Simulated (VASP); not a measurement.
# Cl2O (antifluorite type) (Fm-3m) in VASP: single point with PBE

Aim: the single point of Cl2O (antifluorite type) with PBE.

All numbers are computed with VASP 6.6.1; they aren't measurements. Logs are shortened: lines on timing, memory, paths and dates and some standing lists are left out, and cuts for length are marked.

## 1. The cell of the first run

Symmetry: Fm-3m, No. 225, cubic system. The conventional cell has a = 6.060 Å, b = 6.060 Å, c = 6.060 Å, α = 90.00°, β = 90.00°, γ = 90.00°. Cl (site symmetry -43m) has 4 O at 2.62 Å and 6 Cl at 3.03 Å within 3.5 Å. Within 3.5 Å of O (site symmetry m-3m) lie 8 Cl at 2.62 Å.

## 2. Single point, PBE

The input, INCAR:

```
PREC = Accurate
ENCUT = 600
EDIFF = 1E-6
ISMEAR = -1
SIGMA = 0.06122561905347299
LREAL = False
LASPH = True
NELM = 120
ALGO = Normal
ISIF = 2
LWAVE = False
LCHARG = True
GGA = PE
LELF = True
LVHAR = True
NBANDS = 17
GGA_COMPAT = False
```

The input, KPOINTS:

```
regular mesh
0
Gamma
  31 31 31
```

The input, POSCAR:

```
Cl2O
1.0
    0.0000000000      3.0301258652      3.0301258652
    3.0301258652      0.0000000000      3.0301258652
    3.0301258652      3.0301258652      0.0000000000
Cl O
2 1
Direct
    0.2500000000      0.2500000000      0.2500000000
    0.7500000000      0.7500000000      0.7500000000
    0.0000000000      0.0000000000      0.0000000000
```

Potentials or basis: VASP PAW PBE potentials, release 64 (Cl, O).

Launch:

```sh
> cat potpaw_PBE.64/Cl/POTCAR potpaw_PBE.64/O/POTCAR > POTCAR
> mpirun -np 1 vasp_std > vasp.out
```

OUTCAR:

```text
PREC = Accurate
   ENCUT = 600
   EDIFF = 1E-6
   ISMEAR = -1
   LREAL = False
   LASPH = True
   NELM = 120
   ISIF = 2
   GGA = PE

 ion  position               nearest neighbor table
   1  0.250  0.250  0.250-
   2  0.750  0.750  0.750-
   3  0.000  0.000  0.000-

  LATTYP: Found a face centered cubic cell.
 ALAT       =     6.0602517304

  Lattice vectors:

 A1 = (   0.0000000000,   3.0301258652,   3.0301258652)
 A2 = (   3.0301258652,   0.0000000000,   3.0301258652)
 A3 = (   3.0301258652,   3.0301258652,   0.0000000000)

Analysis of symmetry for initial positions (statically):
=====================================================================
 Subroutine PRICEL returns:
 Original cell was already a primitive cell.

 Routine SETGRP: Setting up the symmetry group for a
 face centered cubic supercell.

 Subroutine GETGRP returns: Found 48 space group operations
 (whereof 48 operations were pure point group operations)
 out of a pool of 48 trial point group operations.

The static configuration has the point symmetry O_h .

Analysis of symmetry for dynamics (positions and initial velocities):
=====================================================================
 Subroutine PRICEL returns:
 Original cell was already a primitive cell.

 Routine SETGRP: Setting up the symmetry group for a
 face centered cubic supercell.

 Subroutine GETGRP returns: Found 48 space group operations
 (whereof 48 operations were pure point group operations)
 out of a pool of 48 trial point group operations.

The dynamic configuration has the point symmetry O_h .

 Subroutine INISYM returns: Found 48 space group operations
 (whereof 48 operations are pure point group operations),
 and found     1 'primitive' translations

----------------------------------------------------------------------------------------

                                     Primitive cell

  volume of cell :      55.6432

  direct lattice vectors                    reciprocal lattice vectors
     0.000000000  3.030125865  3.030125865    -0.165009647  0.165009647  0.165009647
     3.030125865  0.000000000  3.030125865     0.165009647 -0.165009647  0.165009647
     3.030125865  3.030125865  0.000000000     0.165009647  0.165009647 -0.165009647

  length of vectors
     4.285245094  4.285245094  4.285245094     0.285805093  0.285805093  0.285805093

  position of ions in fractional coordinates (direct lattice)
     0.250000000  0.250000000  0.250000000
     0.750000000  0.750000000  0.750000000
     0.000000000  0.000000000  0.000000000

  ion indices of the primitive-cell ions
   primitive index   ion index
                 1           1
                 2           2
                 3           3

----------------------------------------------------------------------------------------

 KPOINTS: regular mesh

Automatic generation of k-mesh.
 Grid dimensions read from file:
 generate k-points for:   31   31   31

 Generating k-lattice:

  Cartesian coordinates                     Fractional coordinates (reciprocal lattice)
    -0.005322892  0.005322892  0.005322892     0.032258065  0.000000000  0.000000000
     0.005322892 -0.005322892  0.005322892     0.000000000  0.032258065  0.000000000
     0.005322892  0.005322892 -0.005322892     0.000000000  0.000000000  0.032258065

  Length of vectors
     0.009219519  0.009219519  0.009219519

  Shift w.r.t. Gamma in fractional coordinates (k-lattice)
     0.000000000  0.000000000  0.000000000

 Subroutine IBZKPT returns following result:
 ===========================================

 Found    816 irreducible k-points:

 Following reciprocal coordinates:
            Coordinates               Weight
  0.000000  0.000000  0.000000      1.000000
  0.032258  0.000000  0.000000      8.000000
  0.064516  0.000000  0.000000      8.000000
  0.096774  0.000000  0.000000      8.000000
  0.129032  0.000000  0.000000      8.000000
  0.161290  0.000000  0.000000      8.000000
[... 16 lines left out ...]
  0.225806  0.032258  0.000000     24.000000
  0.258065  0.032258  0.000000     24.000000
 [... further k-points ...]
   k-points           NKPTS =    816   k-points in BZ     NKDIM =    816   number of bands    NBANDS=     17
   number of dos      NEDOS =    301   number of ions     NIONS =      3
   total plane-waves  NPLWV =  46656
   dimension x,y,z NGX =    36 NGY =   36 NGZ =   36
   dimension x,y,z NGXF=    72 NGYF=   72 NGZF=   72
   ions per type =               2   1
   NGX,Y,Z   is equivalent  to a cutoff of  13.97, 13.97, 13.97 a.u.
   NGXF,Y,Z  is equivalent  to a cutoff of  27.93, 27.93, 27.93 a.u.
 SYSTEM =  unknown system
   PREC   = accura    normal or accurate (medium, high low for compatibility)
   ISTART =      0    job   : 0-new  1-cont  2-samecut
   ICHARG =      2    charge: 1-file 2-atom 10-const
   ISPIN  =      1    spin polarized calculation?
   LNONCOLLINEAR =      F non collinear calculations
   LSORBIT =      F    spin-orbit coupling
   LASPH  =      T    aspherical Exc in radial PAW
   ENCUT  =  600.0 eV  44.10 Ry    6.64 a.u.   8.56  8.56  8.56*2*pi/ulx,y,z
   NELM   =    120;   NELMIN=  2; NELMDL= -5     # of ELM steps
   EDIFF  = 0.1E-05   stopping-criterion for ELM
   LREAL  =      F    real-space projection
   EDIFFG = 0.1E-04   stopping-criterion for IOM
   NSW    =      0    number of steps for IOM
   IBRION =     -1    ionic relax: 0-MD 1-quasi-New 2-CG
   NFREE  =      0    steps in history (QN), initial steepest desc. (CG)
   ISIF   =      2    stress and relaxation
   ISYM   =      2    0-nonsym 1-usesym 2-fastsym
   POTIM  = 0.5000    time-step for ionic-motion
   TEBEG  =    0.0;   TEEND  =   0.0 temperature during run
   PSTRESS=    0.0 pullay stress
   NELECT =      20.0000    total number of electrons
   NUPDOWN=      -1.0000    fix difference up-down
   EMIN   =  10.00;   EMAX   =-10.00  energy-range for DOS
   EFERMI =   0.00;   METHOD = LEGACY
   ISMEAR =    -1;   SIGMA  =   0.06  broadening in eV -4-tet -1-fermi 0-gaus
   EFERMI_NEDOS =   21; number of points for ismear=-14 and -15
   IALGO  =     38    algorithm
   IMIX   =      4    mixing-type and parameters
     AMIX     =   0.40;   BMIX     =  1.00
     AMIX_MAG =   1.60;   BMIX_MAG =  1.00
  volume/ion in A,a.u.               =      18.55       125.17
  Fermi-wavevector in a.u.,A,eV,Ry     =   1.163985  2.199613 18.434014  1.354862
  Thomas-Fermi vector in A             =   2.300529
   LORBIT       =      0    0 simple, 1 ext, 2 COOP (PROOUT), +10 PAW based schemes
   GGA     = PE    functional components
   LHFCALC =     F    Hartree Fock is set to
   AEXX    =    0.0000 exact exchange contribution
   IVDW    =     0    specifies the selected vdW correction
   LEPSILON=     F    determine dielectric tensor
   LRPA    =     F    only Hartree local field effects (RPA)
 non-spin polarized calculation
  energy-cutoff  :      600.00
  volume of cell :       55.64
 maximum number of plane-waves:      1878
   NGX = 17   NGY = 17   NGZ = 17

 number of electron      19.9999997 magnetization

 Free energy of the ion-electron system (eV)
  ---------------------------------------------------
  ext. energy  EPLUGINS =         0.00000000
  ---------------------------------------------------
  free energy    TOTEN  =        -3.98082854 eV

  energy without entropy =       -3.88332499  energy(sigma->0) =       -3.93207677

 E-fermi :   1.1739     XC(G=0):  -9.3255

 val. band max:        1.1731510405   @ k =  -0.3226   0.4194   0.1290
 cond. band min:       1.1744684645   @ k =  -0.2581   0.2903   0.0968
 fundamental gap:      0.0013174240
 Fermi energy:         1.1739417005

 k-point     1 :       0.0000    0.0000    0.0000
  band No.  band energies     occupation
      1     -16.0634      2.00000
      2     -12.9081      2.00000
      3     -11.9609      2.00000
      4      -1.6438      2.00000
      5      -1.6438      2.00000
      6      -1.6438      2.00000
[... 9 lines left out ...]
     16      12.3050      0.00000
     17      12.3050      0.00000

 k-point     2 :       0.0323    0.0000    0.0000
  band No.  band energies     occupation
      1     -16.0587      2.00000
      2     -12.9106      2.00000
      3     -11.9666      2.00000
      4      -1.7071      2.00000
      5      -1.6595      2.00000
      6      -1.6595      2.00000
[... 9 lines left out ...]
     16      12.3021      0.00000
     17      12.3173      0.00000

 k-point     3 :       0.0645    0.0000    0.0000
  band No.  band energies     occupation
      1     -16.0448      2.00000
      2     -12.9181      2.00000
      3     -11.9836      2.00000
      4      -1.8273      2.00000
      5      -1.6999      2.00000
      6      -1.6999      2.00000
[... 9 lines left out ...]
     16      12.2962      0.00000
     17      12.3544      0.00000

 k-point     4 :       0.0968    0.0000    0.0000
  band No.  band energies     occupation
      1     -16.0220      2.00000
      2     -12.9300      2.00000
      3     -12.0118      2.00000
      4      -1.9473      2.00000
      5      -1.7536      2.00000
      6      -1.7536      2.00000
[... 9 lines left out ...]
     16      12.3002      0.00000
     17      12.4175      0.00000

 k-point     5 :       0.1290    0.0000    0.0000
  band No.  band energies     occupation
      1     -15.9908      2.00000
      2     -12.9457      2.00000
      3     -12.0508      2.00000
      4      -2.0502      2.00000
      5      -1.8122      2.00000
      6      -1.8122      2.00000
[... 9 lines left out ...]
     16      12.3323      0.00000
     17      12.5083      0.00000

 k-point     6 :       0.1613    0.0000    0.0000
  band No.  band energies     occupation
      1     -15.9519      2.00000
      2     -12.9642      2.00000
      3     -12.1001      2.00000
      4      -2.1305      2.00000
      5      -1.8709      2.00000
      6      -1.8709      2.00000
[... 9 lines left out ...]
     16      12.4144      0.00000
     17      12.6296      0.00000

 k-point     7 :       0.1935    0.0000    0.0000
  band No.  band energies     occupation
      1     -15.9064      2.00000
      2     -12.9845      2.00000
      3     -12.1587      2.00000
      4      -2.1860      2.00000
      5      -1.9271      2.00000
      6      -1.9271      2.00000
[... 9 lines left out ...]
     16      12.5647      0.00000
     17      12.7853      0.00000

 k-point     8 :       0.2258    0.0000    0.0000
  band No.  band energies     occupation
      1     -15.8556      2.00000
      2     -13.0054      2.00000
      3     -12.2251      2.00000
      4      -2.2162      2.00000
      5      -1.9790      2.00000
      6      -1.9790      2.00000
[... 9 lines left out ...]
     16      12.7896      0.00000
     17      12.9799      0.00000
[... 203 lines left out ...]
      1     -16.0265      2.00000
      2     -12.9279      2.00000
      3     -12.0059      2.00000
      4      -1.9299      2.00000
      5      -1.8510      2.00000
      6      -1.6168      2.00000
[... 9 lines left out ...]
     16      12.2952      0.00000
     17      12.4084      0.00000

 k-point    20 :       0.1290    0.0323    0.0000
  band No.  band energies     occupation
      1     -15.9981      2.00000
      2     -12.9424      2.00000
      3     -12.0412      2.00000
      4      -2.0370      2.00000
      5      -1.9177      2.00000
      6      -1.6578      2.00000
[... 9 lines left out ...]
     16      12.3263      0.00000
     17      12.4924      0.00000

 k-point    21 :       0.1613    0.0323    0.0000
  band No.  band energies     occupation
      1     -15.9618      2.00000
      2     -12.9600      2.00000
      3     -12.0868      2.00000
      4      -2.1243      2.00000
      5      -1.9804      2.00000
      6      -1.7123      2.00000
[... 9 lines left out ...]
     16      12.4044      0.00000
     17      12.6012      0.00000

 k-point    22 :       0.1935    0.0323    0.0000
  band No.  band energies     occupation
      1     -15.9185      2.00000
      2     -12.9797      2.00000
      3     -12.1421      2.00000
      4      -2.1881      2.00000
      5      -2.0377      2.00000
      6      -1.7717      2.00000
[... 9 lines left out ...]
     16      12.5460      0.00000
     17      12.7412      0.00000

 k-point    23 :       0.2258    0.0323    0.0000
  band No.  band energies     occupation
      1     -15.8694      2.00000
      2     -13.0004      2.00000
      3     -12.2058      2.00000
      4      -2.2273      2.00000
      5      -2.0884      2.00000
      6      -1.8313      2.00000
[... 9 lines left out ...]
     16      12.7538      0.00000
     17      12.9057      0.00000

 k-point    24 :       0.2581    0.0323    0.0000
  band No.  band energies     occupation
      1     -15.8160      2.00000
      2     -13.0210      2.00000
      3     -12.2762      2.00000
      4      -2.2423      2.00000
      5      -2.1319      2.00000
      6      -1.8890      2.00000
[... 9 lines left out ...]
     16      13.0182      0.00000
     17      13.1400      0.00000

 [... further k-points ...]

------------------------ aborting loop because EDIFF is reached ----------------------------------------

  FORCE on cell =-STRESS in cart. coord.  units (eV):
  Direction    XX          YY          ZZ          XY          YZ          ZX
  --------------------------------------------------------------------------------------
  -------------------------------------------------------------------------------------
  Total       -0.3074175     -0.3074175     -0.3074175     -0.0000000      0.0000000      0.0000000
  in kB       -8.8517096     -8.8517096     -8.8517096     -0.0000000      0.0000000      0.0000000
  external PRESSURE =      -8.8517096 kB  Pullay stress =       0.0000000 kB

 VOLUME and BASIS-vectors are now :
 -----------------------------------------------------------------------------
  energy-cutoff  :      600.00
  volume of cell :       55.64
      direct lattice vectors                 reciprocal lattice vectors
     0.000000000  3.030125865  3.030125865    -0.165009647  0.165009647  0.165009647
     3.030125865  0.000000000  3.030125865     0.165009647 -0.165009647  0.165009647
     3.030125865  3.030125865  0.000000000     0.165009647  0.165009647 -0.165009647

 POSITION                                       TOTAL-FORCE (eV/Angst)
 -----------------------------------------------------------------------------------
      1.51506      1.51506      1.51506        -0.000000      0.000000      0.000000
      4.54519      4.54519      4.54519        -0.000000     -0.000000     -0.000000
      0.00000      0.00000      0.00000         0.000000      0.000000      0.000000
 -----------------------------------------------------------------------------------
    total drift:                                0.000000      0.000000      0.000000

  FREE ENERGIE OF THE ION-ELECTRON SYSTEM (eV)
  ---------------------------------------------------
  free  energy   TOTEN  =        -3.9808285378 eV

  energy  without entropy=       -3.8833249931  energy(sigma->0) =       -3.93207677
```

Wall time 20 min (1 thread of Oxide Virtual Turin-like, shared host); peak memory 0.78 GiB.

Results:

| Quantity | Value |
| --- | --- |
| Free energy | -3.9808 eV |
| Pressure | -0.9 GPa |
| Band gap on the k mesh | zero (bands 10 and 11 overlap by 0.30 eV) |
